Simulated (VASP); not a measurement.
# H4C2SO2 in VASP: a series of runs

The runs below take H4C2SO2 through single point, with r2SCAN.

Program: VASP 6.6.1. These are calculated values, not measurements. Logs are shortened: lines on timing, memory, paths and dates and some standing lists are left out, and cuts for length are marked.

**1. The cell of the first run**

The cell holds a disordered packing, 27 atoms: a = 7.496 Å, b = 7.496 Å, c = 7.496 Å, α = 90.00°, β = 90.00°, γ = 90.00°.

**2. Single point, r2SCAN**

POSCAR reads:

```
H4C2SO2
1.0
    7.4959980000      0.0000000000      0.0000000000
    0.0000000000      7.4959980000      0.0000000000
    0.0000000000      0.0000000000      7.4959980000
C H S O
6 12 3 6
Direct
    0.6848187526      0.6809233407      0.7004937835
    0.6810033834      0.7250535552      0.8734794220
    0.7248534485      0.2416756248      0.6062301511
    0.7733993526      0.0813767560      0.5467850979
    0.2515075378      0.2657151189      0.3936900730
    0.1316168974      0.2793624011      0.2590982548
    0.5780150955      0.6023213987      0.6376602555
    0.7958780138      0.7062301778      0.6233326103
    0.5654350495      0.6965983716      0.9519746403
    0.7999335112      0.7943705428      0.9316571322
    0.8138609429      0.3265475791      0.6660754178
    0.5873800927      0.2924093630      0.5857925789
    0.9055765490      0.0302428042      0.5704377189
    0.6808299575     -0.0067102473      0.4769745136
    0.3610059661      0.3629269912      0.4023080049
    0.2186099836      0.1793490340      0.5063635289
    0.1498132737      0.3763608261      0.1501601254
    0.0136206013      0.1955576829      0.2627668791
    0.1561900097      0.9394879775      0.9038689711
    0.2590849144      0.7719719242      0.3696772598
    0.5782952450      0.2394077480      0.0155816477
    0.1045491207      1.1108861022      0.8383406719
    0.1867263038      0.7944105641      0.7817371349
    0.0704242450      0.7940903933      0.3406084153
    0.3476655143      0.6789889752      0.2266009142
    0.4395678868      0.3504003069     -0.0576574327
    0.5323507290      0.0568169842      0.0666622376
```

INCAR.step1 reads:

```
SYSTEM = H4C2SO2
PREC = Accurate
ENCUT = 580
ISMEAR = -1
SIGMA = 0.05
LREAL = .FALSE.
LASPH = .TRUE.
NELM = 120
NBANDS = 64
GGA = PE
ALGO = Normal
EDIFF = 1E-5
LWAVE = .TRUE.
LCHARG = .FALSE.
GGA_COMPAT = .FALSE.
```

INCAR.step2 reads:

```
SYSTEM = H4C2SO2
PREC = Accurate
ENCUT = 580
EDIFF = 1E-6
ISMEAR = -1
SIGMA = 0.05
LREAL = .FALSE.
LASPH = .TRUE.
NELM = 120
ALGO = Normal
ISIF = 2
LWAVE = .FALSE.
LCHARG = .TRUE.
METAGGA = R2SCAN
LMIXTAU = .TRUE.
LELF = .TRUE.
LVHAR = .TRUE.
NBANDS = 64
ISTART = 1
GGA_COMPAT = .FALSE.
```

KPOINTS reads:

```
regular mesh
0
G
  1 1 1
  0 0 0
```

Potentials or basis: VASP PAW PBE potentials, release 64 (C, H, S, O).

Launch:

```
$ cat potpaw_PBE.64/C/POTCAR potpaw_PBE.64/H/POTCAR potpaw_PBE.64/S/POTCAR potpaw_PBE.64/O/POTCAR > POTCAR
$ cp INCAR.step1 INCAR
$ mpirun -np 1 vasp_gam > vasp.out
$ cp INCAR.step2 INCAR
$ mpirun -np 1 vasp_gam > vasp.out
```

OUTCAR:

```text
SYSTEM = H4C2SO2
   PREC = Accurate
   ENCUT = 580
   EDIFF = 1E-6
   ISMEAR = -1
   LREAL = .FALSE.
   LASPH = .TRUE.
   NELM = 120
   ISIF = 2
   METAGGA = R2SCAN
   ISTART = 1

 ion  position               nearest neighbor table
   1  0.685  0.681  0.700-   8 1.03   7 1.10   2 1.34
   2  0.681  0.725  0.873-   9 1.07  10 1.12   1 1.34
   3  0.725  0.242  0.606-  11 1.03  12 1.11   4 1.33
   4  0.773  0.081  0.547-  13 1.08  14 1.09   3 1.33
   5  0.252  0.266  0.394-  16 1.09  15 1.10   6 1.35
   6  0.132  0.279  0.259-  18 1.09  17 1.10   5 1.35
   7  0.578  0.602  0.638-   1 1.10
   8  0.796  0.706  0.623-   1 1.03
   9  0.565  0.697  0.952-   2 1.07
  10  0.800  0.794  0.932-   2 1.12
  11  0.814  0.327  0.666-   3 1.03
  12  0.587  0.292  0.586-   3 1.11
  13  0.906  0.030  0.570-   4 1.08
  14  0.681  0.993  0.477-   4 1.09
  15  0.361  0.363  0.402-   5 1.10
  16  0.219  0.179  0.506-   5 1.09
  17  0.150  0.376  0.150-   6 1.10
  18  0.014  0.196  0.263-   6 1.09
  19  0.156  0.939  0.904-  22 1.43  23 1.44
  20  0.259  0.772  0.370-  24 1.44  25 1.44
  21  0.578  0.239  0.016-  26 1.44  27 1.46
  22  0.105  0.111  0.838-  19 1.43
  23  0.187  0.794  0.782-  19 1.44
  24  0.070  0.794  0.341-  20 1.44
  25  0.348  0.679  0.227-  20 1.44
  26  0.440  0.350  0.942-  21 1.44
  27  0.532  0.057  0.067-  21 1.46

  LATTYP: Found a simple cubic cell.
 ALAT       =     7.4959980000

  Lattice vectors:

 A1 = (   7.4959980000,   0.0000000000,   0.0000000000)
 A2 = (   0.0000000000,   7.4959980000,   0.0000000000)
 A3 = (   0.0000000000,   0.0000000000,   7.4959980000)

Analysis of symmetry for initial positions (statically):
=====================================================================
 Subroutine PRICEL returns:
 Original cell was already a primitive cell.

 Routine SETGRP: Setting up the symmetry group for a
 simple cubic supercell.

 Subroutine GETGRP returns: Found  1 space group operations
 (whereof  1 operations were pure point group operations)
 out of a pool of 48 trial point group operations.

The static configuration has the point symmetry C_1 .

Analysis of symmetry for dynamics (positions and initial velocities):
=====================================================================
 Subroutine PRICEL returns:
 Original cell was already a primitive cell.

 Routine SETGRP: Setting up the symmetry group for a
 simple cubic supercell.

 Subroutine GETGRP returns: Found  1 space group operations
 (whereof  1 operations were pure point group operations)
 out of a pool of 48 trial point group operations.

The dynamic configuration has the point symmetry C_1 .

 Subroutine INISYM returns: Found  1 space group operations
 (whereof  1 operations are pure point group operations),
 and found     1 'primitive' translations

----------------------------------------------------------------------------------------

                                     Primitive cell

  volume of cell :     421.2000

  direct lattice vectors                    reciprocal lattice vectors
     7.495998000  0.000000000  0.000000000     0.133404518  0.000000000  0.000000000
     0.000000000  7.495998000  0.000000000     0.000000000  0.133404518  0.000000000
     0.000000000  0.000000000  7.495998000     0.000000000  0.000000000  0.133404518

  length of vectors
     7.495998000  7.495998000  7.495998000     0.133404518  0.133404518  0.133404518

  position of ions in fractional coordinates (direct lattice)
     0.684818753  0.680923341  0.700493784
     0.681003383  0.725053555  0.873479422
     0.724853448  0.241675625  0.606230151
     0.773399353  0.081376756  0.546785098
     0.251507538  0.265715119  0.393690073
     0.131616897  0.279362401  0.259098255
[... 19 lines left out ...]
     0.439567887  0.350400307  0.942342567
     0.532350729  0.056816984  0.066662238

  ion indices of the primitive-cell ions
   primitive index   ion index
                 1           1
                 2           2
                 3           3
                 4           4
                 5           5
                 6           6
[... 19 lines left out ...]
                26          26
                27          27

----------------------------------------------------------------------------------------

 KPOINTS: regular mesh

Automatic generation of k-mesh.
 Grid dimensions read from file:
 generate k-points for:    1    1    1

 Generating k-lattice:

  Cartesian coordinates                     Fractional coordinates (reciprocal lattice)
     0.133404518  0.000000000  0.000000000     1.000000000  0.000000000  0.000000000
     0.000000000  0.133404518  0.000000000     0.000000000  1.000000000  0.000000000
     0.000000000  0.000000000  0.133404518     0.000000000  0.000000000  1.000000000

  Length of vectors
     0.133404518  0.133404518  0.133404518

  Shift w.r.t. Gamma in fractional coordinates (k-lattice)
     0.000000000  0.000000000  0.000000000

 Subroutine IBZKPT returns following result:
 ===========================================

 Found      1 irreducible k-points:

 Following reciprocal coordinates:
            Coordinates               Weight
  0.000000  0.000000  0.000000      1.000000
   k-points           NKPTS =      1   k-points in BZ     NKDIM =      1   number of bands    NBANDS=     64
   number of dos      NEDOS =    301   number of ions     NIONS =     27
   total plane-waves  NPLWV = 216000
   dimension x,y,z NGX =    60 NGY =   60 NGZ =   60
   dimension x,y,z NGXF=   120 NGYF=  120 NGZF=  120
   ions per type =               6  12   3   6
   NGX,Y,Z   is equivalent  to a cutoff of  13.31, 13.31, 13.31 a.u.
   NGXF,Y,Z  is equivalent  to a cutoff of  26.61, 26.61, 26.61 a.u.
 SYSTEM =  H4C2SO2
   PREC   = accura    normal or accurate (medium, high low for compatibility)
   ISTART =      1    job   : 0-new  1-cont  2-samecut
   ICHARG =      0    charge: 1-file 2-atom 10-const
   ISPIN  =      1    spin polarized calculation?
   LNONCOLLINEAR =      F non collinear calculations
   LSORBIT =      F    spin-orbit coupling
   LASPH  =      T    aspherical Exc in radial PAW
   ENCUT  =  580.0 eV  42.63 Ry    6.53 a.u.  14.72 14.72 14.72*2*pi/ulx,y,z
   NELM   =    120;   NELMIN=  2; NELMDL=  0     # of ELM steps
   EDIFF  = 0.1E-05   stopping-criterion for ELM
   LREAL  =      F    real-space projection
   EDIFFG = 0.1E-04   stopping-criterion for IOM
   NSW    =      0    number of steps for IOM
   IBRION =     -1    ionic relax: 0-MD 1-quasi-New 2-CG
   NFREE  =      0    steps in history (QN), initial steepest desc. (CG)
   ISIF   =      2    stress and relaxation
   ISYM   =      2    0-nonsym 1-usesym 2-fastsym
   POTIM  = 0.5000    time-step for ionic-motion
   TEBEG  =    0.0;   TEEND  =   0.0 temperature during run
   PSTRESS=    0.0 pullay stress
   NELECT =      90.0000    total number of electrons
   NUPDOWN=      -1.0000    fix difference up-down
   EMIN   =  10.00;   EMAX   =-10.00  energy-range for DOS
   EFERMI =   0.00;   METHOD = LEGACY
   ISMEAR =    -1;   SIGMA  =   0.05  broadening in eV -4-tet -1-fermi 0-gaus
   EFERMI_NEDOS =   21; number of points for ismear=-14 and -15
   IALGO  =     38    algorithm
   IMIX   =      4    mixing-type and parameters
     AMIX     =   0.40;   BMIX     =  1.00
     AMIX_MAG =   1.60;   BMIX_MAG =  1.00
  volume/ion in A,a.u.               =      15.60       105.27
  Fermi-wavevector in a.u.,A,eV,Ry     =   0.978722  1.849517 13.032988  0.957898
  Thomas-Fermi vector in A             =   2.109520
   LORBIT       =      0    0 simple, 1 ext, 2 COOP (PROOUT), +10 PAW based schemes
   METAGGA = R2SCAN    functional components
   LHFCALC =     F    Hartree Fock is set to
   AEXX    =    0.0000 exact exchange contribution
   IVDW    =     0    specifies the selected vdW correction
   LEPSILON=     F    determine dielectric tensor
   LRPA    =     F    only Hartree local field effects (RPA)
 non-spin polarized calculation
  energy-cutoff  :      580.00
  volume of cell :      421.20
 maximum number of plane-waves:      6651
 NGX is ok and might be reduce to    60

 number of electron      90.0000001 magnetization

 Free energy of the ion-electron system (eV)
  ---------------------------------------------------
  ext. energy  EPLUGINS =         0.00000000
  ---------------------------------------------------
  free energy    TOTEN  =      -169.53152908 eV

  energy without entropy =     -169.53152908  energy(sigma->0) =     -169.53152908

 E-fermi :  -1.7505     XC(G=0):  -6.8016

 val. band max:       -2.9280088340   @ k =   0.0000   0.0000   0.0000
 cond. band min:      -0.5932576205   @ k =   0.0000   0.0000   0.0000
 fundamental gap:      2.3347512135
 Fermi energy:        -1.7505228810

 k-point     1 :       0.0000    0.0000    0.0000
  band No.  band energies     occupation
      1     -26.5550      2.00000
      2     -26.4463      2.00000
      3     -26.1899      2.00000
      4     -24.1106      2.00000
      5     -23.8070      2.00000
      6     -23.7449      2.00000
[... 49 lines left out ...]
     56       4.6321      0.00000
     57       4.9515      0.00000
 [bands above 57 left out]

------------------------ aborting loop because EDIFF is reached ----------------------------------------

  FORCE on cell =-STRESS in cart. coord.  units (eV):
  Direction    XX          YY          ZZ          XY          YZ          ZX
  --------------------------------------------------------------------------------------
  -------------------------------------------------------------------------------------
  Total       -0.5914416     -2.5404274     -1.8419043      0.1581556      0.4419003     -2.3252945
  in kB       -2.2497488     -9.6633784     -7.0063085      0.6015987      1.6809177     -8.8450472
  external PRESSURE =      -6.3064786 kB  Pullay stress =       0.0000000 kB

 VOLUME and BASIS-vectors are now :
 -----------------------------------------------------------------------------
  energy-cutoff  :      580.00
  volume of cell :      421.20
      direct lattice vectors                 reciprocal lattice vectors
     7.495998000  0.000000000  0.000000000     0.133404518  0.000000000  0.000000000
     0.000000000  7.495998000  0.000000000     0.000000000  0.133404518  0.000000000
     0.000000000  0.000000000  7.495998000     0.000000000  0.000000000  0.133404518

 POSITION                                       TOTAL-FORCE (eV/Angst)
 -----------------------------------------------------------------------------------
      5.13340      5.10420      5.25090        -1.677370     -0.768261      1.601221
      5.10480      5.43500      6.54760         1.093877      0.323240     -0.947040
      5.43350      1.81160      4.54430        -2.141315     -1.299110     -1.380916
      5.79740      0.61000      4.09870        -0.560784      0.043202      0.062437
      1.88530      1.99180      2.95110        -1.273917      0.738331     -0.773144
      0.98660      2.09410      1.94220         1.046586      0.217815      0.750340
[... 19 lines left out ...]
      3.29500      2.62660      7.06380         0.330464     -0.336177      0.182838
      3.99050      0.42590      0.49970         0.201664      1.182131     -0.385094
 -----------------------------------------------------------------------------------
    total drift:                                0.000284      0.000945     -0.000891

  FREE ENERGIE OF THE ION-ELECTRON SYSTEM (eV)
  ---------------------------------------------------
  free  energy   TOTEN  =      -169.5315290804 eV

  energy  without entropy=     -169.5315290800  energy(sigma->0) =     -169.53152908
```

Wall time 6.3 min (1 thread of Intel Xeon 8481C, shared host); peak memory 0.55 GiB.

What came out:

- Free energy: -169.5315 eV
- Pressure: -0.6 GPa
- Largest force: 2.860 eV/Å

Forces on the atoms (eV/Å):
```
C   -1.677 -0.768  1.601
C    1.094  0.323 -0.947
C   -2.141 -1.299 -1.381
C   -0.561  0.043  0.062
C   -1.274  0.738 -0.773
C    1.047  0.218  0.750
H    0.179  0.451  0.274
H    1.708  0.407 -1.292
H   -0.192 -0.015  0.579
H   -1.094 -0.472 -0.148
H    1.559  1.472  1.156
H    0.752 -0.283  0.088
H    0.231 -0.069 -0.089
H    0.143  0.163  0.113
H   -0.127 -0.639  0.038
H    0.446  0.114 -0.091
H   -0.158 -0.481  0.382
H    0.009  0.024 -0.271
S    0.204 -0.542  0.508
S   -0.560 -0.313 -0.963
S   -0.510 -0.845  0.157
O   -0.080  0.117 -0.390
O   -0.093  0.399 -0.088
O    0.119  0.295  0.547
O    0.444  0.115  0.379
O    0.330 -0.336  0.183
O    0.202  1.182 -0.385
```

Caveat: the k points lie up to 0.84 Å⁻¹ apart, too coarse for converged energies, forces and pressures; the PAW data sets were made with another functional, which shifts forces and pressure a little.

[end of part 1 of 2]
